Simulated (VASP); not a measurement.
# Zn (Fm-3m) in VASP: a series of runs

Zn is run at these levels: LDA; tasks: single point.

All numbers are computed with VASP 6.6.1; they aren't measurements. Logs are shortened: lines on timing, memory, paths and dates and some standing lists are left out, and cuts for length are marked.

**1. The cell of the first run**

Symmetry: Fm-3m, No. 225, cubic system. Conventional cell: a = 3.489 Å, b = 3.489 Å, c = 3.489 Å, α = 90.00°, β = 90.00°, γ = 90.00°. Zn (site symmetry m-3m) has 12 Zn at 2.47 Å within 3.3 Å.

This isn't the form of Zn at room conditions, which is hcp.

**2. Single point, LDA (10.62 Å³/atom)**

INCAR

```
SYSTEM = Zn
  PREC = Accurate
  ENCUT = 500
  EDIFF = 1E-6
  ISMEAR = -1
  SIGMA = 0.08
  LREAL = .FALSE.
  LASPH = .TRUE.
  NELM = 120
  ALGO = Normal
  ISIF = 2
  LWAVE = .FALSE.
  LCHARG = .FALSE.
  GGA = CA
  NBANDS = 12
  GGA_COMPAT = .FALSE.
```

KPOINTS

```
Automatic mesh
0
G
  19 19 19
  0 0 0
```

POSCAR

```
Zn
1.0
    0.0000000000      1.7446791692      1.7446791692
    1.7446791692      0.0000000000      1.7446791692
    1.7446791692      1.7446791692      0.0000000000
Zn
1
Direct
    0.0000000000      0.0000000000      0.0000000000
```

Potentials or basis: VASP PAW LDA potentials, release 64 (Zn).

The run is started by

```
> cat potpaw_LDA.64/Zn/POTCAR > POTCAR
> mpirun -np 1 vasp_std > vasp.out
```

OUTCAR:

```text
SYSTEM = Zn
   PREC = Accurate
   ENCUT = 500
   EDIFF = 1E-6
   ISMEAR = -1
   LREAL = .FALSE.
   LASPH = .TRUE.
   NELM = 120
   ISIF = 2
   GGA = CA

 ion  position               nearest neighbor table
   1  0.000  0.000  0.000-

  LATTYP: Found a face centered cubic cell.
 ALAT       =     3.4893583384

  Lattice vectors:

 A1 = (   0.0000000000,   1.7446791692,   1.7446791692)
 A2 = (   1.7446791692,   0.0000000000,   1.7446791692)
 A3 = (   1.7446791692,   1.7446791692,   0.0000000000)

Analysis of symmetry for initial positions (statically):
=====================================================================
 Subroutine PRICEL returns:
 Original cell was already a primitive cell.

 Routine SETGRP: Setting up the symmetry group for a
 face centered cubic supercell.

 Subroutine GETGRP returns: Found 48 space group operations
 (whereof 48 operations were pure point group operations)
 out of a pool of 48 trial point group operations.

The static configuration has the point symmetry O_h .

Analysis of symmetry for dynamics (positions and initial velocities):
=====================================================================
 Subroutine PRICEL returns:
 Original cell was already a primitive cell.

 Routine SETGRP: Setting up the symmetry group for a
 face centered cubic supercell.

 Subroutine GETGRP returns: Found 48 space group operations
 (whereof 48 operations were pure point group operations)
 out of a pool of 48 trial point group operations.

The dynamic configuration has the point symmetry O_h .

 Subroutine INISYM returns: Found 48 space group operations
 (whereof 48 operations are pure point group operations),
 and found     1 'primitive' translations

----------------------------------------------------------------------------------------

                                     Primitive cell

  volume of cell :      10.6213

  direct lattice vectors                    reciprocal lattice vectors
     0.000000000  1.744679169  1.744679169    -0.286585642  0.286585642  0.286585642
     1.744679169  0.000000000  1.744679169     0.286585642 -0.286585642  0.286585642
     1.744679169  1.744679169  0.000000000     0.286585642  0.286585642 -0.286585642

  length of vectors
     2.467348943  2.467348943  2.467348943     0.496380893  0.496380893  0.496380893

  position of ions in fractional coordinates (direct lattice)
     0.000000000  0.000000000  0.000000000

  ion indices of the primitive-cell ions
   primitive index   ion index
                 1           1

----------------------------------------------------------------------------------------

 KPOINTS: Automatic mesh

Automatic generation of k-mesh.
 Grid dimensions read from file:
 generate k-points for:   19   19   19

 Generating k-lattice:

  Cartesian coordinates                     Fractional coordinates (reciprocal lattice)
    -0.015083455  0.015083455  0.015083455     0.052631579  0.000000000  0.000000000
     0.015083455 -0.015083455  0.015083455     0.000000000  0.052631579  0.000000000
     0.015083455  0.015083455 -0.015083455     0.000000000  0.000000000  0.052631579

  Length of vectors
     0.026125310  0.026125310  0.026125310

  Shift w.r.t. Gamma in fractional coordinates (k-lattice)
     0.000000000  0.000000000  0.000000000

 Subroutine IBZKPT returns following result:
 ===========================================

 Found    220 irreducible k-points:

 Following reciprocal coordinates:
            Coordinates               Weight
  0.000000  0.000000  0.000000      1.000000
  0.052632  0.000000  0.000000      8.000000
  0.105263  0.000000  0.000000      8.000000
  0.157895  0.000000  0.000000      8.000000
  0.210526  0.000000  0.000000      8.000000
  0.263158  0.000000  0.000000      8.000000
[... 16 lines left out ...]
 -0.315789  0.052632  0.000000     24.000000
 -0.263158  0.052632  0.000000     24.000000
 [... further k-points ...]
   k-points           NKPTS =    220   k-points in BZ     NKDIM =    220   number of bands    NBANDS=     12
   number of dos      NEDOS =    301   number of ions     NIONS =      1
   total plane-waves  NPLWV =   5832
   dimension x,y,z NGX =    18 NGY =   18 NGZ =   18
   dimension x,y,z NGXF=    36 NGYF=   36 NGZF=   36
   ions per type =               1
   NGX,Y,Z   is equivalent  to a cutoff of  12.13, 12.13, 12.13 a.u.
   NGXF,Y,Z  is equivalent  to a cutoff of  24.26, 24.26, 24.26 a.u.
 SYSTEM =  Zn
   PREC   = accura    normal or accurate (medium, high low for compatibility)
   ISTART =      0    job   : 0-new  1-cont  2-samecut
   ICHARG =      2    charge: 1-file 2-atom 10-const
   ISPIN  =      1    spin polarized calculation?
   LNONCOLLINEAR =      F non collinear calculations
   LSORBIT =      F    spin-orbit coupling
   LASPH  =      T    aspherical Exc in radial PAW
   ENCUT  =  500.0 eV  36.75 Ry    6.06 a.u.   4.50  4.50  4.50*2*pi/ulx,y,z
   NELM   =    120;   NELMIN=  2; NELMDL= -5     # of ELM steps
   EDIFF  = 0.1E-05   stopping-criterion for ELM
   LREAL  =      F    real-space projection
   EDIFFG = 0.1E-04   stopping-criterion for IOM
   NSW    =      0    number of steps for IOM
   IBRION =     -1    ionic relax: 0-MD 1-quasi-New 2-CG
   NFREE  =      0    steps in history (QN), initial steepest desc. (CG)
   ISIF   =      2    stress and relaxation
   ISYM   =      2    0-nonsym 1-usesym 2-fastsym
   POTIM  = 0.5000    time-step for ionic-motion
   TEBEG  =    0.0;   TEEND  =   0.0 temperature during run
   PSTRESS=    0.0 pullay stress
   NELECT =      12.0000    total number of electrons
   NUPDOWN=      -1.0000    fix difference up-down
   EMIN   =  10.00;   EMAX   =-10.00  energy-range for DOS
   EFERMI =   0.00;   METHOD = LEGACY
   ISMEAR =    -1;   SIGMA  =   0.08  broadening in eV -4-tet -1-fermi 0-gaus
   EFERMI_NEDOS =   21; number of points for ismear=-14 and -15
   IALGO  =     38    algorithm
   IMIX   =      4    mixing-type and parameters
     AMIX     =   0.40;   BMIX     =  1.00
     AMIX_MAG =   1.60;   BMIX_MAG =  1.00
  volume/ion in A,a.u.               =      10.62        71.68
  Fermi-wavevector in a.u.,A,eV,Ry     =   1.705073  3.222121 39.555868  2.907274
  Thomas-Fermi vector in A             =   2.784360
   LORBIT       =      0    0 simple, 1 ext, 2 COOP (PROOUT), +10 PAW based schemes
   GGA     = CA    functional components
   LHFCALC =     F    Hartree Fock is set to
   AEXX    =    0.0000 exact exchange contribution
   IVDW    =     0    specifies the selected vdW correction
   LEPSILON=     F    determine dielectric tensor
   LRPA    =     F    only Hartree local field effects (RPA)
 non-spin polarized calculation
  energy-cutoff  :      500.00
  volume of cell :       10.62
 maximum number of plane-waves:       283
 NGX is ok and might be reduce to    18

 number of electron      11.9999994 magnetization

 Free energy of the ion-electron system (eV)
  ---------------------------------------------------
  ext. energy  EPLUGINS =         0.00000000
  ---------------------------------------------------
  free energy    TOTEN  =        -1.51234008 eV

  energy without entropy =       -1.50710573  energy(sigma->0) =       -1.50972291

 E-fermi :   6.1672     XC(G=0): -13.9477

 val. band max:        6.0750569516   @ k =  -0.4211   0.2105   0.0000
 cond. band min:       6.2125693544   @ k =  -0.4211   0.2105   0.1053
 fundamental gap:      0.1375124028
 Fermi energy:         6.1672185253

 k-point     1 :       0.0000    0.0000    0.0000
  band No.  band energies     occupation
      1      -7.6853      2.00000
      2      -3.0110      2.00000
      3      -3.0110      2.00000
      4      -3.0110      2.00000
      5      -2.2736      2.00000
      6      -2.2736      2.00000
      7      27.7356      0.00000
      8      29.5044      0.00000
      9      29.5044      0.00000
     10      29.5044      0.00000
     11      32.1425      0.00000
     12      32.1425      0.00000

 k-point     2 :       0.0526    0.0000    0.0000
  band No.  band energies     occupation
      1      -7.5776      2.00000
      2      -3.0270      2.00000
      3      -2.9930      2.00000
      4      -2.9930      2.00000
      5      -2.2798      2.00000
      6      -2.2798      2.00000
      7      26.6193      0.00000
      8      28.4216      0.00000
      9      29.0747      0.00000
     10      29.0747      0.00000
     11      32.7509      0.00000
     12      32.7509      0.00000

 k-point     3 :       0.1053    0.0000    0.0000
  band No.  band energies     occupation
      1      -7.2589      2.00000
      2      -3.0687      2.00000
      3      -2.9455      2.00000
      4      -2.9455      2.00000
      5      -2.2925      2.00000
      6      -2.2925      2.00000
      7      23.6507      0.00000
      8      28.1544      0.00000
      9      28.3005      0.00000
     10      28.3005      0.00000
     11      34.0447      0.00000
     12      34.0447      0.00000

 k-point     4 :       0.1579    0.0000    0.0000
  band No.  band energies     occupation
      1      -6.7456      2.00000
      2      -3.1139      2.00000
      3      -2.8896      2.00000
      4      -2.8896      2.00000
      5      -2.2929      2.00000
      6      -2.2929      2.00000
      7      20.5311      0.00000
      8      27.5627      0.00000
      9      27.5627      0.00000
     10      27.9525      0.00000
     11      34.7506      0.00000
     12      35.3677      0.00000

 k-point     5 :       0.2105    0.0000    0.0000
  band No.  band energies     occupation
      1      -6.0793      2.00000
      2      -3.1137      2.00000
      3      -2.8581      2.00000
      4      -2.8581      2.00000
      5      -2.2523      2.00000
      6      -2.2523      2.00000
      7      17.5063      0.00000
      8      26.9473      0.00000
      9      26.9473      0.00000
     10      27.6518      0.00000
     11      34.3490      0.00000
     12      34.3490      0.00000
[... 228 lines left out ...]
      1      -4.4717      2.00000
      2      -3.0314      2.00000
      3      -2.9874      2.00000
      4      -1.8960      2.00000
      5      -1.8187      2.00000
      6       0.5797      2.00000
      7       6.6309      0.00606
      8      23.6620      0.00000
      9      25.8264      0.00000
     10      26.1130      0.00000
     11      29.7286      0.00000
     12      31.1800      0.00000

 k-point    22 :      -0.3684    0.0526    0.0000
  band No.  band energies     occupation
      1      -4.5077      2.00000
      2      -2.9917      2.00000
      3      -2.9541      2.00000
      4      -2.0323      2.00000
      5      -1.9276      2.00000
      6      -0.7014      2.00000
      7       8.7161      0.00000
      8      23.4474      0.00000
      9      26.5934      0.00000
     10      26.6076      0.00000
     11      29.7040      0.00000
     12      31.6322      0.00000

 k-point    23 :      -0.3158    0.0526    0.0000
  band No.  band energies     occupation
      1      -4.6604      2.00000
      2      -2.9426      2.00000
      3      -2.9058      2.00000
      4      -2.4075      2.00000
      5      -2.0658      2.00000
      6      -1.5928      2.00000
      7      11.1386      0.00000
      8      23.4313      0.00000
      9      27.1927      0.00000
     10      27.3990      0.00000
     11      30.0778      0.00000
     12      32.1310      0.00000

 k-point    24 :      -0.2632    0.0526    0.0000
  band No.  band energies     occupation
      1      -5.0817      2.00000
      2      -2.9619      2.00000
      3      -2.8561      2.00000
      4      -2.8399      2.00000
      5      -2.2080      2.00000
      6      -1.9339      2.00000
      7      13.7828      0.00000
      8      23.6052      0.00000
      9      27.8525      0.00000
     10      28.0737      0.00000
     11      30.9594      0.00000
     12      32.5702      0.00000

 [... further k-points ...]

------------------------ aborting loop because EDIFF is reached ----------------------------------------

  FORCE on cell =-STRESS in cart. coord.  units (eV):
  Direction    XX          YY          ZZ          XY          YZ          ZX
  --------------------------------------------------------------------------------------
  -------------------------------------------------------------------------------------
  Total        3.0718338      3.0718338      3.0718338      0.0000000      0.0000000     -0.0000000
  in kB      463.3739116    463.3739116    463.3739116      0.0000000      0.0000000     -0.0000000
  external PRESSURE =     463.3739116 kB  Pullay stress =       0.0000000 kB

 VOLUME and BASIS-vectors are now :
 -----------------------------------------------------------------------------
  energy-cutoff  :      500.00
  volume of cell :       10.62
      direct lattice vectors                 reciprocal lattice vectors
     0.000000000  1.744679169  1.744679169    -0.286585642  0.286585642  0.286585642
     1.744679169  0.000000000  1.744679169     0.286585642 -0.286585642  0.286585642
     1.744679169  1.744679169  0.000000000     0.286585642  0.286585642 -0.286585642

 POSITION                                       TOTAL-FORCE (eV/Angst)
 -----------------------------------------------------------------------------------
      0.00000      0.00000      0.00000        -0.000000     -0.000000      0.000000
 -----------------------------------------------------------------------------------
    total drift:                                0.000000      0.000000      0.000000

  FREE ENERGIE OF THE ION-ELECTRON SYSTEM (eV)
  ---------------------------------------------------
  free  energy   TOTEN  =        -1.5123400832 eV

  energy  without entropy=       -1.5071057327  energy(sigma->0) =       -1.50972291
```

Wall time 12 s (1 thread of Intel Xeon 8481C, shared host); peak memory 0.13 GiB.

What came out:

```yaml
Free_energy: -1.5123 eV
Pressure: 46.3 GPa
Band_gap_on_the_k_mesh: zero (bands 6 and 7 overlap by 2.79 eV)
```

Caveat: the cell stands under pressure.

**3. Single point, LDA**

INCAR

```
SYSTEM = Zn
PREC     = Accurate       ! precision mode
ENCUT    = 500            ! plane-wave cutoff, eV
EDIFF    = 1E-6           ! SCF threshold, eV
ISMEAR   = -1             ! smearing method
SIGMA    = 0.08           ! smearing width, eV
LREAL    = .False.        ! projectors in reciprocal space
LASPH    = .True.         ! aspherical terms in the spheres
NELM     = 120            ! most SCF steps
ALGO     = Normal         ! electronic algorithm
ISIF     = 2              ! what is computed and relaxed
LWAVE    = .False.        ! write WAVECAR
LCHARG   = .False.        ! write CHGCAR
NBANDS   = 12             ! bands
GGA_COMPAT= .False.
```

KPOINTS

```
Automatic mesh
0
Gamma
  19 19 19
  0 0 0
```

POSCAR

```
Zn
1.0
    0.0000000000      1.7439512736      1.7439512736
    1.7439512736      0.0000000000      1.7439512736
    1.7439512736      1.7439512736      0.0000000000
Zn
1
Direct
    0.0000000000      0.0000000000      0.0000000000
```

Potentials or basis: VASP PAW LDA potentials, release 64 (Zn).

The run is started by

```
> cat potpaw_LDA.64/Zn/POTCAR > POTCAR
> mpirun -np 1 vasp_std > vasp.out
```

Run time: 22 s. Hardware: 1 thread of Intel Xeon 8481C, shared host; peak memory 0.13 GiB.

It converged, with:

```
Free energy            : -1.5085 eV
Pressure               : 46.7 GPa
Band gap on the k mesh : zero (bands 6 and 7 overlap by 2.79 eV)
```

Levels at points of the mesh, in eV from the Fermi level:
```tsv
k point	band 4	band 5	band 6	band 7	band 8	band 9
(0.00, 0.00, 0.00)	-9.19	-8.45	-8.45	21.58	23.36	23.36
```

Caveat: the cell stands under pressure.

The gap in the log of VASP goes by the Fermi energy; the results here count the filled bands.